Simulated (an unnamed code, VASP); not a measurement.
One calculation of SrO, two programs

INCAR

```
PREC = Accurate
ENCUT = 600
EDIFF = 1E-7
ISMEAR = 0
SIGMA = 0.1
LREAL = F
LASPH = T
NELM = 80
ALGO = Normal
ISIF = 3
LWAVE = F
LCHARG = F
GGA = PS
IBRION = 2
NSW = 80
EDIFFG = -0.05
```

KPOINTS

```
regular mesh
0
Gamma
  6 6 4
```

Contents of POSCAR:

```
SrO
1.0
    4.2450076250      0.0000000000      0.0000000000
   -2.1225038125      3.6762844425      0.0000000000
    0.0000000000      0.0000000000      7.0112474520
Sr O
2 2
Direct
    0.6666666667      0.3333333333      0.5007799926
    0.3333333333      0.6666666667      0.0007799926
    0.6666666667      0.3333333333      0.8742210074
    0.3333333333      0.6666666667      0.3742210074
```

Input for the unnamed code:

```yaml
crystal:
  lattice:
    - [4.245007625, 0.0, 0.0]
    - [-2.1225038125, 3.6762844425, 0.0]
    - [0.0, 0.0, 7.011247452]
  atoms:
    - { symbol: Sr, position: [0.6666666667, 0.3333333333, 0.5007799926] }
    - { symbol: Sr, position: [0.3333333333, 0.6666666667, 0.0007799926] }
    - { symbol: O, position: [0.6666666667, 0.3333333333, 0.8742210074] }
    - { symbol: O, position: [0.3333333333, 0.6666666667, 0.3742210074] }
basis:
  ecutwfc: 420
kpoints:
  mp_grid: { grid: [6, 6, 4] }
hamiltonian:
  xc: pbesol
scf:
  occupations: { method: gaussian, width: 0.1 }
output:
  forces: true
  stress: true
  eigenvalues: true
relax:
  adjacent_minimum: "off"
  f_tol: 0.05
  max_steps: 60
  cell: { stress_tol: 0.5 }
```

Alike in both runs: task relaxation of cell and atoms; functional PBEsol; k mesh 6 × 6 × 4; occupations gaussian, width 0.1 eV; no spin polarisation.

|  | VASP | unnamed code |
| --- | --- | --- |
| version | VASP 6.6.1 | unnamed code |
| potentials or method | VASP PAW PBE potentials, release 64 (Sr_sv, O), cutoff 600 eV | scalar-relativistic, plane waves, PAW |
| valence electrons in the cell | 32 | 32 |

```csv
,VASP,unnamed code,unnamed code less VASP
"gap on the k mesh at the Fermi level, each at its own relaxed structure (eV)",2.56,2.61,+0.052
relaxed volume (Å³/atom),20.05,19.84,-0.206
relaxed length of the cell vector where the two differ most in proportion (Å),4.251,4.235,-0.0162
```

VASP's potentials were made for PBE, not for PBEsol.

Noted on VASP's run: the volume moved by over 15 %.

Cost of the runs:

|  | unnamed code | VASP |
| --- | --- | --- |
| wall time | 65 s | not given |
| run on | 1 thread | 1 core |
| processor | Arm Neoverse V2 | Intel Xeon Platinum 8488C (Sapphire Rapids) |
| launch command | `dft run input.yaml --threads 1 --pin off --max-ram 2560MiB --backend cpu --events-out ev --progress --plain --runs-dir out` | `mpirun -np 1 vasp_std > vasp.out` |

Each time is that of a single run on a shared host, so it is rough. The unnamed code's time covers its whole relaxation, of 13 steps. The unnamed code was a development build. These times show the scale of the cost.
